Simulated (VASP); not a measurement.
## GaN: single point with PBE+D3(BJ)

System: GaN, a slab with vacuum.

```
CELL_PARAMETERS angstrom
3.20666 0.00000 0.00000
-1.60333 2.77705 0.00000
0.00000 0.00000 17.50000
ATOMIC_POSITIONS crystal
Ga 0.33333 0.66667 0.25714
Ga 0.83333 0.66667 0.56000
N 0.66667 0.33333 0.25714
N 0.50000 0.00000 0.56000
```

This cell differs from its parent crystal: layers slid over each other.

```yaml
Program: VASP 6.6.1
Task: single point
Functional: PBE
Dispersion: D3(BJ)
Potentials_or_basis: VASP PAW PBE potentials, release 64 (Ga_d, N)
Cutoff: 520 eV
k_mesh: 9 × 9 × 1
Occupations: gaussian, width 0.05 eV
Spin: no spin polarisation
```

```json
{
  "Largest force": "0.032 eV/Å",
  "Band gap on the k mesh": "1.99 eV (least direct gap 2.30 eV)",
  "Dispersion energy per atom": "-0.101 eV"
}
```

Forces on the atoms (eV/Å):
```
Ga   0.000  0.001  0.032
Ga   0.000 -0.001 -0.032
N    0.000  0.001  0.007
N    0.000 -0.001 -0.007
```

Levels at points of the mesh, in eV from the valence-band top:
| k point | band 14 | band 15 | band 16 | band 17 | band 18 | band 19 | band 20 | band 21 | band 22 | band 23 |
| --- | --- | --- | --- | --- | --- | --- | --- | --- | --- | --- |
| (0.00, 0.00, 0.00) | -2.53 | -0.31 | -0.31 | -0.31 | -0.31 | 1.99 | 2.40 | 4.71 | 5.21 | 5.54 |

Run time: 3.7 min on 1 thread of Intel(R) Xeon(R) Processor (Emerald Rapids) (shared host), peak memory 0.3 GiB.

Caveat: the cell differs from its parent crystal (layers slid over each other).
